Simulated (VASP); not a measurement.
# MgBeS3 (Cmcm) in VASP: relaxation of cell and atoms with PBE

Aim: the relaxation of cell and atoms of MgBeS3 with PBE.

Program: VASP 6.6.1. These are calculated values, not measurements. Logs are shortened: lines on timing, memory, paths and dates and some standing lists are left out, and cuts for length are marked.

## (1) The cell of the first run

Symmetry: Cmcm, No. 63, orthorhombic system. The conventional cell has a = 3.670 Å, b = 11.540 Å, c = 8.540 Å, α = 90.00°, β = 90.00°, γ = 90.00°. Mg (site symmetry 2/m) has 6 S at 2.27 to 2.42 Å within 3.0 Å. Be (site symmetry m2m) has 9 S at 2.80 to 3.66 Å and 2 Mg at 3.59 Å and 2 Be at 3.67 Å within 3.7 Å. Within 3.0 Å of S (site symmetry m2m) lie 2 Mg at 2.27 Å and 2 Be at 2.80 Å. S (site symmetry m) has 2 Mg at 2.42 Å and 3 Be at 2.84 to 2.95 Å and 8 S at 3.14 to 3.45 Å within 3.5 Å.

## (2) Relaxation of cell and atoms, PBE

Input file INCAR:

```
  ALGO = Normal
  EDIFF = 1E-7
  EDIFFG = -0.08
  ENCUT = 600
  GGA = PE
  GGA_COMPAT = False
  IBRION = 2
  ISIF = 3
  ISMEAR = 0
  LASPH = True
  LCHARG = False
  LREAL = False
  LWAVE = False
  NELM = 120
  NELMIN = 4
  NSW = 36
  PREC = Accurate
  SIGMA = 0.2
```

Input file KPOINTS:

```
k-points
0
Gamma
  5 5 2
```

Input file POSCAR:

```
MgBeS3
1.0
    1.8350000000     -5.7700000000      0.0000000000
    1.8350000000      5.7700000000      0.0000000000
    0.0000000000      0.0000000000      8.5400000000
Mg Be S
2 2 6
Direct
    0.0000000000      0.0000000000      0.0000000000
    0.0000000000      0.0000000000      0.5000000000
    0.7500000000      0.2500000000      0.7500000000
    0.2500000000      0.7500000000      0.2500000000
    0.9330000000      0.0670000000      0.2500000000
    0.0670000000      0.9330000000      0.7500000000
    0.3700000000      0.6300000000      0.9450000000
    0.3700000000      0.6300000000      0.5550000000
    0.6300000000      0.3700000000      0.4450000000
    0.6300000000      0.3700000000      0.0550000000
```

Potentials or basis: VASP PAW PBE potentials, release 64 (Mg, Be, S).

The run is started by

```sh
$ cat potpaw_PBE.64/Mg/POTCAR potpaw_PBE.64/Be/POTCAR potpaw_PBE.64/S/POTCAR > POTCAR
$ mpirun -np 1 vasp_std > vasp.out
```

OUTCAR:

```text
EDIFF = 1E-7
   EDIFFG = -0.08
   ENCUT = 600
   GGA = PE
   IBRION = 2
   ISIF = 3
   ISMEAR = 0
   LASPH = True
   LREAL = False
   NELM = 120
   NELMIN = 4
   NSW = 36
   PREC = Accurate

 ion  position               nearest neighbor table
   1  0.000  0.000  0.000-   5 2.27   6 2.27  10 2.42   7 2.42  10 2.42   7 2.42
   2  0.000  0.000  0.500-   5 2.27   6 2.27   9 2.42   8 2.42   9 2.42   8 2.42
   3  0.750  0.250  0.750-
   4  0.250  0.750  0.250-
   5  0.933  0.067  0.250-   1 2.27   2 2.27
   6  0.067  0.933  0.750-   1 2.27   2 2.27
   7  0.370  0.630  0.945-   1 2.42   1 2.42
   8  0.370  0.630  0.555-   2 2.42   2 2.42
   9  0.630  0.370  0.445-   2 2.42   2 2.42
  10  0.630  0.370  0.055-   1 2.42   1 2.42

  LATTYP: Found a base centered orthorhombic cell.
 ALAT       =     3.6700000000
 B/A-ratio  =     3.1444141689
 C/A-ratio  =     2.3269754768

  Lattice vectors:

 A1 = (   1.8350000000,  -5.7700000000,   0.0000000000)
 A2 = (   1.8350000000,   5.7700000000,   0.0000000000)
 A3 = (   0.0000000000,   0.0000000000,   8.5400000000)

Analysis of symmetry for initial positions (statically):
=====================================================================
 Subroutine PRICEL returns:
 Original cell was already a primitive cell.

 Routine SETGRP: Setting up the symmetry group for a
 base centered orthorhombic supercell.

 Subroutine GETGRP returns: Found  8 space group operations
 (whereof  4 operations were pure point group operations)
 out of a pool of  8 trial point group operations.

The static configuration has the point symmetry C_2h.
 The point group associated with its full space group is D_2h.

Analysis of symmetry for dynamics (positions and initial velocities):
=====================================================================
 Subroutine PRICEL returns:
 Original cell was already a primitive cell.

 Routine SETGRP: Setting up the symmetry group for a
 base centered orthorhombic supercell.

 Subroutine GETGRP returns: Found  8 space group operations
 (whereof  4 operations were pure point group operations)
 out of a pool of  8 trial point group operations.

The dynamic configuration has the point symmetry C_2h.
 The point group associated with its full space group is D_2h.

 Subroutine INISYM returns: Found  8 space group operations
 (whereof  4 operations are pure point group operations),
 and found     1 'primitive' translations

----------------------------------------------------------------------------------------

                                     Primitive cell

  volume of cell :     180.8422

  direct lattice vectors                    reciprocal lattice vectors
     1.835000000 -5.770000000  0.000000000     0.272479564 -0.086655113  0.000000000
     1.835000000  5.770000000  0.000000000     0.272479564  0.086655113  0.000000000
     0.000000000  0.000000000  8.540000000     0.000000000  0.000000000  0.117096019

  length of vectors
     6.054760524  6.054760524  8.540000000     0.285926951  0.285926951  0.117096019

  position of ions in fractional coordinates (direct lattice)
     0.000000000  0.000000000  0.000000000
     0.000000000  0.000000000  0.500000000
     0.750000000  0.250000000  0.750000000
     0.250000000  0.750000000  0.250000000
     0.933000000  0.067000000  0.250000000
     0.067000000  0.933000000  0.750000000
     0.370000000  0.630000000  0.945000000
     0.370000000  0.630000000  0.555000000
     0.630000000  0.370000000  0.445000000
     0.630000000  0.370000000  0.055000000

  ion indices of the primitive-cell ions
   primitive index   ion index
                 1           1
                 2           2
                 3           3
                 4           4
                 5           5
                 6           6
                 7           7
                 8           8
                 9           9
                10          10

----------------------------------------------------------------------------------------

 KPOINTS: k-points

Automatic generation of k-mesh.
 Grid dimensions read from file:
 generate k-points for:    5    5    2

 Generating k-lattice:

  Cartesian coordinates                     Fractional coordinates (reciprocal lattice)
     0.054495913 -0.017331023  0.000000000     0.200000000  0.000000000  0.000000000
     0.054495913  0.017331023  0.000000000     0.000000000  0.200000000  0.000000000
     0.000000000  0.000000000  0.058548009     0.000000000  0.000000000  0.500000000

  Length of vectors
     0.057185390  0.057185390  0.058548009

  Shift w.r.t. Gamma in fractional coordinates (k-lattice)
     0.000000000  0.000000000  0.000000000

 Subroutine IBZKPT returns following result:
 ===========================================

 Found     18 irreducible k-points:

 Following reciprocal coordinates:
            Coordinates               Weight
  0.000000  0.000000  0.000000      1.000000
  0.200000 -0.000000  0.000000      4.000000
  0.400000  0.000000  0.000000      4.000000
  0.200000  0.200000  0.000000      2.000000
  0.400000  0.200000  0.000000      4.000000
 -0.400000  0.200000  0.000000      4.000000
[... 10 lines left out ...]
  0.400000  0.400000  0.500000      2.000000
 -0.400000  0.400000  0.500000      2.000000
   k-points           NKPTS =     18   k-points in BZ     NKDIM =     18   number of bands    NBANDS=     28
   number of dos      NEDOS =    301   number of ions     NIONS =     10
   total plane-waves  NPLWV = 161280
   dimension x,y,z NGX =    48 NGY =   48 NGZ =   70
   dimension x,y,z NGXF=    96 NGYF=   96 NGZF=  140
   ions per type =               2   2   6
   NGX,Y,Z   is equivalent  to a cutoff of  13.18, 13.18, 13.63 a.u.
   NGXF,Y,Z  is equivalent  to a cutoff of  26.36, 26.36, 27.25 a.u.
 SYSTEM =  unknown system
   PREC   = accura    normal or accurate (medium, high low for compatibility)
   ISTART =      0    job   : 0-new  1-cont  2-samecut
   ICHARG =      2    charge: 1-file 2-atom 10-const
   ISPIN  =      1    spin polarized calculation?
   LNONCOLLINEAR =      F non collinear calculations
   LSORBIT =      F    spin-orbit coupling
   LASPH  =      T    aspherical Exc in radial PAW
   ENCUT  =  600.0 eV  44.10 Ry    6.64 a.u.  12.09 12.09 17.06*2*pi/ulx,y,z
   NELM   =    120;   NELMIN=  4; NELMDL= -5     # of ELM steps
   EDIFF  = 0.1E-06   stopping-criterion for ELM
   LREAL  =      F    real-space projection
   EDIFFG = -.8E-01   stopping-criterion for IOM
   NSW    =     36    number of steps for IOM
   IBRION =      2    ionic relax: 0-MD 1-quasi-New 2-CG
   NFREE  =      1    steps in history (QN), initial steepest desc. (CG)
   ISIF   =      3    stress and relaxation
   ISYM   =      2    0-nonsym 1-usesym 2-fastsym
   POTIM  = 0.5000    time-step for ionic-motion
   TEBEG  =    0.0;   TEEND  =   0.0 temperature during run
   PSTRESS=    0.0 pullay stress
   NELECT =      44.0000    total number of electrons
   NUPDOWN=      -1.0000    fix difference up-down
   EMIN   =  10.00;   EMAX   =-10.00  energy-range for DOS
   EFERMI =   0.00;   METHOD = LEGACY
   ISMEAR =     0;   SIGMA  =   0.20  broadening in eV -4-tet -1-fermi 0-gaus
   EFERMI_NEDOS =   21; number of points for ismear=-14 and -15
   IALGO  =     38    algorithm
   IMIX   =      4    mixing-type and parameters
     AMIX     =   0.40;   BMIX     =  1.00
     AMIX_MAG =   1.60;   BMIX_MAG =  1.00
  volume/ion in A,a.u.               =      18.08       122.04
  Fermi-wavevector in a.u.,A,eV,Ry     =   1.022019  1.931337 14.211607  1.044524
  Thomas-Fermi vector in A             =   2.155676
   LORBIT       =      0    0 simple, 1 ext, 2 COOP (PROOUT), +10 PAW based schemes
   GGA     = PE    functional components
   LHFCALC =     F    Hartree Fock is set to
   AEXX    =    0.0000 exact exchange contribution
   IVDW    =     0    specifies the selected vdW correction
   LEPSILON=     F    determine dielectric tensor
   LRPA    =     F    only Hartree local field effects (RPA)
 conjugate gradient relaxation of ions
 non-spin polarized calculation
 Gauss-broadening in eV      SIGMA  =   0.20
  energy-cutoff  :      600.00
  volume of cell :      180.84
 maximum number of plane-waves:      6074
   NGX = 25   NGY = 25   NGZ = 35

--------------------------------------- Ionic step        1  -------------------------------------------

 number of electron      43.9999997 magnetization

 Free energy of the ion-electron system (eV)
  ---------------------------------------------------
  ext. energy  EPLUGINS =         0.00000000
  ---------------------------------------------------
  free energy    TOTEN  =       -33.41703554 eV

  energy without entropy =      -33.25253227  energy(sigma->0) =      -33.33478390

------------------------ aborting loop because EDIFF is reached ----------------------------------------

  FORCE on cell =-STRESS in cart. coord.  units (eV):
  Direction    XX          YY          ZZ          XY          YZ          ZX
  --------------------------------------------------------------------------------------
  -------------------------------------------------------------------------------------
  Total       -0.9866445      0.6104970      3.0630185      0.0000000     -0.0000000      0.0000000
  in kB       -8.7412097      5.4087188     27.1369134      0.0000000     -0.0000000      0.0000000
  external PRESSURE =       7.9348075 kB  Pullay stress =       0.0000000 kB
[... 73 lines left out ...]
  energy  without entropy=      -34.8732912090  energy(sigma->0) =      -34.95351504

--------------------------------------- Ionic step        3  -------------------------------------------

 number of electron      44.0000001 magnetization

 E-fermi :   3.2172     XC(G=0):  -9.3618

 val. band max:        3.2072146939   @ k =   0.0000   0.0000   0.0000
 cond. band min:       3.2185828298   @ k =  -0.4000   0.4000   0.5000
 fundamental gap:      0.0113681359
 Fermi energy:         3.2171909796

 k-point     1 :       0.0000    0.0000    0.0000
  band No.  band energies     occupation
      1      -9.9581      2.00000
      2      -9.0889      2.00000
      3      -8.6794      2.00000
      4      -8.2083      2.00000
      5      -7.8678      2.00000
      6      -7.7365      2.00000
[... 584 lines left out ...]
  FREE ENERGIE OF THE ION-ELECTRON SYSTEM (eV)
  ---------------------------------------------------
  free  energy   TOTEN  =       -37.0738048872 eV

  energy  without entropy=      -36.8888344725  energy(sigma->0) =      -36.98131968

 E-fermi :   5.3030     XC(G=0): -10.0031

 val. band max:        5.2379303486   @ k =   0.4000   0.2000   0.0000
 cond. band min:       5.3145910003   @ k =  -0.4000   0.2000   0.5000
 fundamental gap:      0.0766606518
 Fermi energy:         5.3030399036

 k-point     1 :       0.0000    0.0000    0.0000
  band No.  band energies     occupation
      1      -9.5886      2.00000
      2      -8.8103      2.00000
      3      -7.8874      2.00000
      4      -7.6772      2.00000
      5      -7.3566      2.00000
      6      -6.8620      2.00000
[... 547 lines left out ...]
     27      10.7728      0.00000
     28      10.7728      0.00000

[... ionic steps 4 to 29 ...]

--------------------------------------- Ionic step       30  -------------------------------------------

 number of electron      43.9999997 magnetization

------------------------ aborting loop because EDIFF is reached ----------------------------------------

  FORCE on cell =-STRESS in cart. coord.  units (eV):
  Direction    XX          YY          ZZ          XY          YZ          ZX
  --------------------------------------------------------------------------------------
  -------------------------------------------------------------------------------------
  Total       -0.4068984      0.1185585     -0.3171760      0.0000000      0.0000000      0.0000000
  in kB       -3.7260768      1.0856713     -2.9044650      0.0000000      0.0000000      0.0000000
  external PRESSURE =      -1.8482902 kB  Pullay stress =       0.0000000 kB
[... 73 lines left out ...]
  energy  without entropy=      -41.1271810675  energy(sigma->0) =      -41.12720285

--------------------------------------- Ionic step       32  -------------------------------------------

 number of electron      43.9999999 magnetization

 Free energy of the ion-electron system (eV)
  ---------------------------------------------------
  ext. energy  EPLUGINS =         0.00000000
  ---------------------------------------------------
  free energy    TOTEN  =       -41.13030253 eV

  energy without entropy =      -41.13026925  energy(sigma->0) =      -41.13028589

 E-fermi :   5.3872     XC(G=0):  -9.5476

 val. band max:        4.8962698126   @ k =  -0.4000   0.4000   0.0000
 cond. band min:       5.8711057583   @ k =   0.2000   0.2000   0.0000
 fundamental gap:      0.9748359457
 Fermi energy:         5.3872088351

 k-point     1 :       0.0000    0.0000    0.0000
  band No.  band energies     occupation
      1     -10.6639      2.00000
      2     -10.3190      2.00000
      3      -8.3374      2.00000
      4      -8.1243      2.00000
      5      -7.0756      2.00000
      6      -6.3981      2.00000
[... 584 lines left out ...]
  FREE ENERGIE OF THE ION-ELECTRON SYSTEM (eV)
  ---------------------------------------------------
  free  energy   TOTEN  =       -41.1303025255 eV

  energy  without entropy=      -41.1302692482  energy(sigma->0) =      -41.13028589

 reached required accuracy - stopping structural energy minimisation
```

Wall time 65 min (1 thread of Oxide Virtual Turin-like, shared host); peak memory 0.51 GiB.

Results:

| Quantity | Value |
| --- | --- |
| Free energy | -41.1303 eV |
| Relaxed volume | 17.44 Å³/atom |
| Relaxed cell | a = 6.406 Å, b = 6.406 Å, c = 8.236 Å, α = 90.00°, β = 90.00°, γ = 148.93° |
| Space group after relaxing (to 0.1 Å) | Cmcm (No. 63) |
| Pressure after relaxing | 0.2 GPa |
| Largest force after relaxing | 0.063 eV/Å |
| Band gap on the k mesh | 0.97 eV (least direct gap 1.14 eV) |

Forces in eV/Å, atoms in the order of the input:
```
Mg   0.000  0.000  0.000
Mg   0.000  0.000  0.000
Be   0.000 -0.063  0.000
Be   0.000  0.063  0.000
S    0.000 -0.022  0.000
S    0.000  0.022  0.000
S    0.000 -0.030  0.015
S    0.000 -0.030 -0.015
S    0.000  0.030  0.015
S    0.000  0.030 -0.015
```

Final structure:
```
Mg Be S
1.0
     1.71562   -6.17220    0.00000
     1.71562    6.17220    0.00000
     0.00000    0.00000    8.23635
Mg Be S
2 2 6
Direct
  0.00000 0.00000 0.00000
  0.00000 0.00000 0.50000
  0.72192 0.27808 0.75000
  0.27808 0.72192 0.25000
  0.87603 0.12397 0.25000
  0.12397 0.87603 0.75000
  0.36572 0.63428 0.87828
  0.36572 0.63428 0.62172
  0.63428 0.36572 0.37828
  0.63428 0.36572 0.12172
```

Caveat: the relaxation stopped at a loose force limit of 0.08 eV/Å, so its end isn't a converged minimum.
